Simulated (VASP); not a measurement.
# YSb (Fm-3m) in VASP: notebook

The runs below take YSb through single point, relaxation of cell and atoms, with LDA.

All numbers are computed with VASP 6.6.1; they aren't measurements. Logs are shortened: lines on timing, memory, paths and dates and some standing lists are left out, and cuts for length are marked.

**1. The cell of the first run**

It takes space group Fm-3m (No. 225, cubic). Conventional cell: a = 6.061 Å, b = 6.061 Å, c = 6.061 Å, α = 90.00°, β = 90.00°, γ = 90.00°. Within 4.0 Å of Y (site symmetry m-3m) lie 6 Sb at 3.03 Å. Sb (site symmetry m-3m) has 6 Y at 3.03 Å within 4.0 Å.

**2. Single point, LDA**

INCAR

```
SYSTEM = YSb
PREC = Accurate ; ENCUT = 500
EDIFF = 1E-6 ; ISMEAR = 0
SIGMA = 0.1 ; LREAL = .FALSE.
LASPH = .TRUE. ; NELM = 120
ALGO = Normal ; ISIF = 2
LWAVE = .FALSE. ; LCHARG = .FALSE.
NBANDS = 15 ; GGA_COMPAT = .FALSE.
```

KPOINTS

```
regular mesh
0
G
  12 12 12
  0 0 0
```

POSCAR

```
YSb
1.0
    0.0000000000      3.0305388555      3.0305388555
    3.0305388555      0.0000000000      3.0305388555
    3.0305388555      3.0305388555      0.0000000000
Y Sb
1 1
Direct
    0.5000000000      0.5000000000      0.5000000000
    0.0000000000      0.0000000000      0.0000000000
```

Potentials or basis: VASP PAW LDA potentials, release 64 (Y_sv, Sb).

Started as:

```sh
$ cat potpaw_LDA.64/Y_sv/POTCAR potpaw_LDA.64/Sb/POTCAR > POTCAR
$ mpirun -np 1 vasp_std > vasp.out
```

OUTCAR:

```text
SYSTEM = YSb
   PREC = Accurate
   ENCUT = 500
   EDIFF = 1E-6
   ISMEAR = 0
   LREAL = .FALSE.
   LASPH = .TRUE.
   NELM = 120
   ISIF = 2

 ion  position               nearest neighbor table
   1  0.500  0.500  0.500-   2 3.03   2 3.03   2 3.03   2 3.03   2 3.03   2 3.03
   2  0.000  0.000  0.000-   1 3.03   1 3.03   1 3.03   1 3.03   1 3.03   1 3.03

  LATTYP: Found a face centered cubic cell.
 ALAT       =     6.0610777110

  Lattice vectors:

 A1 = (   0.0000000000,   3.0305388555,   3.0305388555)
 A2 = (   3.0305388555,   0.0000000000,   3.0305388555)
 A3 = (   3.0305388555,   3.0305388555,   0.0000000000)

Analysis of symmetry for initial positions (statically):
=====================================================================
 Subroutine PRICEL returns:
 Original cell was already a primitive cell.

 Routine SETGRP: Setting up the symmetry group for a
 face centered cubic supercell.

 Subroutine GETGRP returns: Found 48 space group operations
 (whereof 48 operations were pure point group operations)
 out of a pool of 48 trial point group operations.

The static configuration has the point symmetry O_h .

Analysis of symmetry for dynamics (positions and initial velocities):
=====================================================================
 Subroutine PRICEL returns:
 Original cell was already a primitive cell.

 Routine SETGRP: Setting up the symmetry group for a
 face centered cubic supercell.

 Subroutine GETGRP returns: Found 48 space group operations
 (whereof 48 operations were pure point group operations)
 out of a pool of 48 trial point group operations.

The dynamic configuration has the point symmetry O_h .

 Subroutine INISYM returns: Found 48 space group operations
 (whereof 48 operations are pure point group operations),
 and found     1 'primitive' translations

----------------------------------------------------------------------------------------

                                     Primitive cell

  volume of cell :      55.6659

  direct lattice vectors                    reciprocal lattice vectors
     0.000000000  3.030538856  3.030538856    -0.164987160  0.164987160  0.164987160
     3.030538856  0.000000000  3.030538856     0.164987160 -0.164987160  0.164987160
     3.030538856  3.030538856  0.000000000     0.164987160  0.164987160 -0.164987160

  length of vectors
     4.285829151  4.285829151  4.285829151     0.285766144  0.285766144  0.285766144

  position of ions in fractional coordinates (direct lattice)
     0.500000000  0.500000000  0.500000000
     0.000000000  0.000000000  0.000000000

  ion indices of the primitive-cell ions
   primitive index   ion index
                 1           1
[... 87 lines left out ...]
   EFERMI =   0.00;   METHOD = LEGACY
   ISMEAR =     0;   SIGMA  =   0.10  broadening in eV -4-tet -1-fermi 0-gaus
   EFERMI_NEDOS =   21; number of points for ismear=-14 and -15
   IALGO  =     38    algorithm
   IMIX   =      4    mixing-type and parameters
     AMIX     =   0.40;   BMIX     =  1.00
     AMIX_MAG =   1.60;   BMIX_MAG =  1.00
  volume/ion in A,a.u.               =      27.83       187.83
  Fermi-wavevector in a.u.,A,eV,Ry     =   1.080401  2.041662 15.881622  1.167266
  Thomas-Fermi vector in A             =   2.216391
   LORBIT       =      0    0 simple, 1 ext, 2 COOP (PROOUT), +10 PAW based schemes
   GGA     = CA    functional components
   LHFCALC =     F    Hartree Fock is set to
   AEXX    =    0.0000 exact exchange contribution
   IVDW    =     0    specifies the selected vdW correction
   LEPSILON=     F    determine dielectric tensor
   LRPA    =     F    only Hartree local field effects (RPA)
 non-spin polarized calculation
 Gauss-broadening in eV      SIGMA  =   0.10
  energy-cutoff  :      500.00
  volume of cell :       55.67
 maximum number of plane-waves:      1428
   NGX = 15   NGY = 15   NGZ = 15

 number of electron      16.0000001 magnetization

 Free energy of the ion-electron system (eV)
  ---------------------------------------------------
  ext. energy  EPLUGINS =         0.00000000
  ---------------------------------------------------
  free energy    TOTEN  =       -14.23225304 eV

  energy without entropy =      -14.23074438  energy(sigma->0) =      -14.23149871

 E-fermi :   5.4654     XC(G=0): -10.1412

 val. band max:        5.4383784876   @ k =   0.5000   0.4167   0.0000
 cond. band min:       5.5494647143   @ k =   0.4167   0.3333   0.0000
 fundamental gap:      0.1110862266
 Fermi energy:         5.4653811833

 k-point     1 :       0.0000    0.0000    0.0000
  band No.  band energies     occupation
      1     -36.9302      2.00000
      2     -17.0394      2.00000
      3     -17.0394      2.00000
      4     -17.0394      2.00000
      5      -4.6150      2.00000
      6       6.3471      0.00000
      7       6.3471      0.00000
      8       6.3471      0.00000
      9       6.5259      0.00000
     10       6.5259      0.00000
     11       6.5259      0.00000
     12       7.2480      0.00000
     13       7.2480      0.00000
     14       9.8774      0.00000
[... 401 lines left out ...]
      2     -17.1629      2.00000
      3     -17.0700      2.00000
      4     -17.0496      2.00000
      5      -3.0205      2.00000
      6       1.4842      2.00000
      7       3.3856      2.00000
      8       3.7025      2.00000
      9       8.0101      0.00000
     10       8.3227      0.00000
     11       8.4366      0.00000
     12      10.1455      0.00000
     13      10.7387      0.00000
     14      11.3640      0.00000
     15      13.6651      0.00000

 [... further k-points ...]

------------------------ aborting loop because EDIFF is reached ----------------------------------------

  FORCE on cell =-STRESS in cart. coord.  units (eV):
  Direction    XX          YY          ZZ          XY          YZ          ZX
  --------------------------------------------------------------------------------------
  -------------------------------------------------------------------------------------
  Total        0.0410955      0.0410955      0.0410955     -0.0000000      0.0000000     -0.0000000
  in kB        1.1828106      1.1828106      1.1828106     -0.0000000      0.0000000     -0.0000000
  external PRESSURE =       1.1828106 kB  Pullay stress =       0.0000000 kB

 VOLUME and BASIS-vectors are now :
 -----------------------------------------------------------------------------
  energy-cutoff  :      500.00
  volume of cell :       55.67
      direct lattice vectors                 reciprocal lattice vectors
     0.000000000  3.030538856  3.030538856    -0.164987160  0.164987160  0.164987160
     3.030538856  0.000000000  3.030538856     0.164987160 -0.164987160  0.164987160
     3.030538856  3.030538856  0.000000000     0.164987160  0.164987160 -0.164987160

 POSITION                                       TOTAL-FORCE (eV/Angst)
 -----------------------------------------------------------------------------------
      3.03054      3.03054      3.03054        -0.000000     -0.000000     -0.000000
      0.00000      0.00000      0.00000         0.000000      0.000000      0.000000
 -----------------------------------------------------------------------------------
    total drift:                               -0.000000     -0.000000      0.000000

  FREE ENERGIE OF THE ION-ELECTRON SYSTEM (eV)
  ---------------------------------------------------
  free  energy   TOTEN  =       -14.2322530427 eV

  energy  without entropy=      -14.2307443787  energy(sigma->0) =      -14.23149871
```

Wall time 25 s (1 thread of Intel Xeon 8481C, shared host); peak memory 0.21 GiB.

Results:

```yaml
Free_energy: -14.2323 eV
Pressure: 0.1 GPa
Band_gap_on_the_k_mesh: zero (bands 8 and 9 overlap by 1.46 eV)
```

Caveat: spin-orbit coupling is left out, which moves the levels of the heavy elements.

**3. Relaxation of cell and atoms, LDA**

This run uses another cell than the first one, of 29.85 Å³/atom.

INCAR

```
SYSTEM = YSb
  PREC = Accurate
  ENCUT = 500
  EDIFF = 1E-7
  ISMEAR = 0
  SIGMA = 0.1
  LREAL = .False.
  LASPH = .True.
  NELM = 120
  ALGO = Normal
  ISIF = 3
  LWAVE = .False.
  LCHARG = .False.
  IBRION = 2
  NSW = 70
  EDIFFG = -0.005
  GGA_COMPAT = .False.
  NELMIN = 4
```

KPOINTS

```
regular mesh
0
Gamma
  12 12 12
  0 0 0
```

POSCAR

```
YSb
1.0
    0.0000000000      3.1021527122      3.1021527122
    3.1021527122      0.0000000000      3.1021527122
    3.1021527122      3.1021527122      0.0000000000
Y Sb
1 1
Direct
    0.5000000000      0.5000000000      0.5000000000
    0.0000000000      0.0000000000      0.0000000000
```

Potentials or basis: VASP PAW LDA potentials, release 64 (Y_sv, Sb).

Started as:

```sh
$ cat potpaw_LDA.64/Y_sv/POTCAR potpaw_LDA.64/Sb/POTCAR > POTCAR
$ mpirun -np 1 vasp_std > vasp.out
```

Wall time 64 s (1 thread of Intel Xeon 8481C, shared host); peak memory 0.22 GiB.

Results (log left out):

| Property | Result |
| --- | --- |
| Free energy | -14.2325 eV |
| Relaxed volume | 27.89 Å³/atom |
| Relaxed cell | a = 4.289 Å, b = 4.289 Å, c = 4.289 Å, α = 60.00°, β = 60.00°, γ = 60.00° |
| Space group after relaxing (to 0.1 Å) | Fm-3m (No. 225) |
| Energy gained by relaxing | 26.9 meV/atom |
| Ionic steps | 3 |
| Pressure after relaxing | 0.0 GPa |
| Band gap on the k mesh | zero (bands 8 and 9 overlap by 1.45 eV) |

The path:
```
step  energy change (eV)  largest force (eV/Å)  pressure (GPa)  volume (Å³)
   1              0.0000                0.0000           -4.14        59.71
   2             -0.0281                0.0000            3.47        53.28
   3             -0.0539                0.0000           -0.02        55.78
```

Final structure:
```xyz
2
Lattice="0.0000 3.0326 3.0326 3.0326 0.0000 3.0326 3.0326 3.0326 0.0000" Properties=species:S:1:pos:R:3 pbc="T T T"
Y     3.0326    3.0326    3.0326
Sb    0.0000    0.0000    0.0000
```

Levels at points of the mesh, in eV from the Fermi level:
```tsv
k point	band 4	band 5	band 6	band 7	band 8	band 9	band 10	band 11	band 12
(0.00, 0.00, 0.00)	-22.51	-10.07	0.88	0.88	0.88	1.06	1.06	1.06	1.78
(0.50, 0.00, 0.00)	-22.52	-8.43	-4.36	-1.86	-1.86	2.99	2.99	3.28	3.54
(0.50, 0.50, 0.00)	-22.56	-8.83	-2.91	-0.66	-0.66	-0.57	2.67	3.14	3.71
```

Caveat: spin-orbit coupling is left out, which moves the levels of the heavy elements. LDA usually gives volumes a few per cent too small.

The gap in the log of VASP goes by the Fermi energy; the results here count the filled bands.